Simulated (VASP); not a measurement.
## Mg: single point with PBE

The system is Mg, a slab with vacuum.

```xyz
17
Lattice="6.4201 0.0000 0.0000 -3.2101 5.5600 0.0000 0.0000 0.0000 23.2148" Properties=species:S:1:pos:R:3 pbc="T T T"
Mg    1.6050    0.9267    4.0000
Mg    0.0000    3.7067    4.0000
Mg    4.8151    0.9267    4.0000
Mg    3.2101    3.7067    4.0000
Mg    0.0000    1.8533    6.5690
Mg   -1.6050    4.6333    6.5690
Mg    3.2101    1.8533    6.5690
Mg    1.6050    4.6333    6.5690
Mg    1.6050    0.9267    9.1020
Mg    0.0000    3.7067    9.1020
Mg    4.8151    0.9267    9.1020
Mg    3.2101    3.7067    9.1020
Mg    0.0000    1.8533   11.7148
Mg   -1.6050    4.6333   11.7148
Mg    3.2101    1.8533   11.7148
Mg    1.6050    4.6333   11.7148
Mg   -0.5350    3.7067   14.2590
```

```
Program                : VASP 6.6.1
Task                   : single point
Functional             : PBE
Potentials or basis    : VASP PAW PBE potentials, release 64 (Mg)
Cutoff                 : 520 eV
k mesh                 : 6 × 6 × 1
Occupations            : gaussian, width 0.1 eV
Spin                   : no spin polarisation
Dipole correction      : yes
Further INCAR settings : LREAL = Auto; ALGO = Normal; EDIFF = 1e-07; NBANDS = 31
```

| Item | Value |
| --- | --- |
| Largest force | 0.360 eV/Å |
| Band gap on the k mesh | zero (bands 17 and 18 overlap by 0.69 eV) |

Forces on the atoms (eV/Å):
```
Mg   0.013 -0.003 -0.056
Mg  -0.020  0.001 -0.046
Mg  -0.011  0.016 -0.051
Mg   0.018 -0.013 -0.056
Mg  -0.002  0.004 -0.012
Mg   0.004 -0.002  0.000
Mg   0.004 -0.002 -0.036
Mg  -0.005 -0.001 -0.030
Mg   0.004  0.010  0.070
Mg   0.005 -0.002  0.129
Mg   0.006 -0.004  0.084
Mg  -0.006 -0.001  0.084
Mg   0.034 -0.082 -0.003
Mg  -0.172  0.156 -0.274
Mg   0.008  0.001  0.118
Mg   0.008 -0.003  0.079
Mg   0.113 -0.073 -0.003
```

Levels at points of the mesh, in eV from the Fermi level:
```tsv
k point	band 13	band 14	band 15	band 16	band 17	band 18	band 19	band 20
(0.00, 0.00, 0.00)	-1.17	-1.16	-1.12	-1.10	-1.09	-0.31	0.00	0.01
(0.50, 0.00, 0.00)	-1.12	-1.10	-0.74	-0.07	0.38	0.46	0.56	1.45
(0.00, 0.50, 0.00)	-1.12	-1.10	-0.74	-0.08	0.38	0.46	0.56	1.46
(0.50, 0.50, 0.00)	-1.12	-1.10	-0.74	-0.08	0.38	0.46	0.56	1.46
```

Wall time 10 min on 1 thread of Intel(R) Xeon(R) 6975P-C (Granite Rapids), on a shared host, peak memory 0.91 GiB.
